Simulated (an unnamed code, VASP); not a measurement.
# Two plane-wave programs on CsBr

The input POSCAR:

```
CsBr
1.0
    0.0000000000      4.0917654537      3.9673757839
    4.0917654537      0.0000000000      3.9673757839
    4.0917654537      4.0917654537      0.0000000000
Cs Br
1 1
Direct
    0.0000000000      0.0000000000      0.0000000000
    0.2500000000      0.2500000000      0.2500000000
```

File INCAR.step1:

```
SYSTEM = CsBr
ALGO = Normal
EDIFF = 1E-4
ENCUT = 520
GGA = PE
ISMEAR = 0
LASPH = .True.
LCHARG = .False.
LREAL = .False.
LWAVE = .True.
NBANDS = 15
NELM = 100
PREC = Accurate
SIGMA = 0.01
```

The input INCAR.step2:

```
SYSTEM = CsBr
ALGO = Normal
EDIFF = 1E-7
ENCUT = 520
ISIF = 2
ISMEAR = 0
ISTART = 1
LASPH = .True.
LCHARG = .False.
LMIXTAU = .True.
LREAL = .False.
LWAVE = .False.
METAGGA = R2SCAN
NBANDS = 15
NELM = 100
PREC = Accurate
SIGMA = 0.01
```

KPOINTS

```
k-points
0
Gamma
  6 6 6
  0 0 0
```

Input for the unnamed code:

```yaml
crystal:
  lattice:
    - [0.0, 4.0917654537, 3.9673757839]
    - [4.0917654537, 0.0, 3.9673757839]
    - [4.0917654537, 4.0917654537, 0.0]
  atoms:
    - { symbol: Cs, position: [0.0, 0.0, 0.0] }
    - { symbol: Br, position: [0.25, 0.25, 0.25] }
kpoints:
  mp_grid: { grid: [6, 6, 6] }
  band_path:
    path:
      - [0.0, 0.0, 0.0]
      - [-0.5, -0.5, 0.0]
      - [-0.375, -0.375, 0.25]
      - [-0.375, 0.0, 0.375]
      - [0.0, 0.0, 0.5]
      - [-0.5, -0.25, 0.25]
    npoints: 1
hamiltonian:
  xc: r2scan
scf:
  occupations: { method: fixed }
  n_extra_bands: 4
output:
  forces: true
  stress: true
  eigenvalues: true
```

Change from the starting cell: uniaxial_z strain -3.0%.

Alike in both runs: task single point; functional r2SCAN; k mesh 6 × 6 × 6; no spin polarisation.

|  | VASP | unnamed code |
| --- | --- | --- |
| version | VASP 6.6.1 | unnamed code |
| potentials or method | VASP PAW PBE potentials, release 64 (Cs_sv, Br) | plane waves, PAW |
| plane-wave cutoff (eV) | 520 | 500 |
| occupations | gaussian, width 0.01 eV | fixed |
| valence electrons in the cell | 16 | 16 |

```tsv
	VASP	unnamed code	unnamed code less VASP
gap on the k mesh at the Fermi level (eV)	4.57	4.57	+0.005
pressure (GPa)	0.2	0.2	-0.02
```

VASP's potentials were made for PBE, not for r2SCAN.

Spin-orbit coupling is off throughout.
